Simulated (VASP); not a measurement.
Crystal: CsH (zincblende type).

```xyz
2
Lattice="0.0000 2.8389 2.8389 2.8389 0.0000 2.8389 2.8389 2.8389 0.0000" Properties=species:S:1:pos:R:3 pbc="T T T"
Cs    0.0000    0.0000    0.0000
H     1.4195    1.4195    1.4195
```

| Quantity | Value |
| --- | --- |
| Program | VASP 6.6.1 |
| Task | relaxation of cell and atoms |
| Functional | PBE |
| Potentials or basis | VASP PAW PBE potentials, release 64 (Cs_sv, H_h) |
| Cutoff | 1230 eV |
| k mesh | 11 × 11 × 11 |
| Occupations | fermi-dirac, width 0.05 eV |
| Spin | no spin polarisation |

At the start: pressure 11.8 GPa; volume 22.88 Å³/atom.

Question: How do energy, volume and symmetry change on relaxing?

Answer: Over 8 steps the energy falls by 466.7 meV/atom and the volume is 42.79 Å³/atom (+87.0 %); space group F-43m (No. 216, to 0.1 Å) before and after.

Step by step:
```
step  energy change (eV)  largest force (eV/Å)  pressure (GPa)  volume (Å³)
   1              0.0000                0.0000           11.85        45.76
   2             -0.6058                0.0000            5.04        57.91
   3             -0.8974                0.0000            1.20        74.60
   4             -0.9315                0.0000            0.22        82.87
   5             -0.9333                0.0000            0.02        85.31
   6             -0.9332                0.0000           -0.05        86.27
   7             -0.9333                0.0000           -0.03        86.02
   8             -0.9333                0.0000            0.00        85.57
```

Final structure:
```cif
data_structure
_symmetry_space_group_name_H-M 'P 1'
_symmetry_Int_Tables_number 1
_cell_length_a 4.9464
_cell_length_b 4.9464
_cell_length_c 4.9464
_cell_angle_alpha 60.000
_cell_angle_beta 60.000
_cell_angle_gamma 60.000
_cell_volume 85.57
loop_
_atom_site_label
_atom_site_type_symbol
_atom_site_fract_x
_atom_site_fract_y
_atom_site_fract_z
_atom_site_occupancy
Cs1 Cs 0.00000 0.00000 0.00000 1
H1 H 0.25000 0.25000 0.25000 1
```

Caveat: the volume moved by over 15 % at a fixed basis, so the end points are rough.

The PBE cell relaxation behind this (2 atoms in its input) took 8.1 min of wall time on one MPI rank of Intel Xeon Platinum 8259CL (Skylake/Cascade Lake). The command was `mpirun -np 1 vasp_std > vasp.out`. The host was shared with other jobs, which can slow a run.
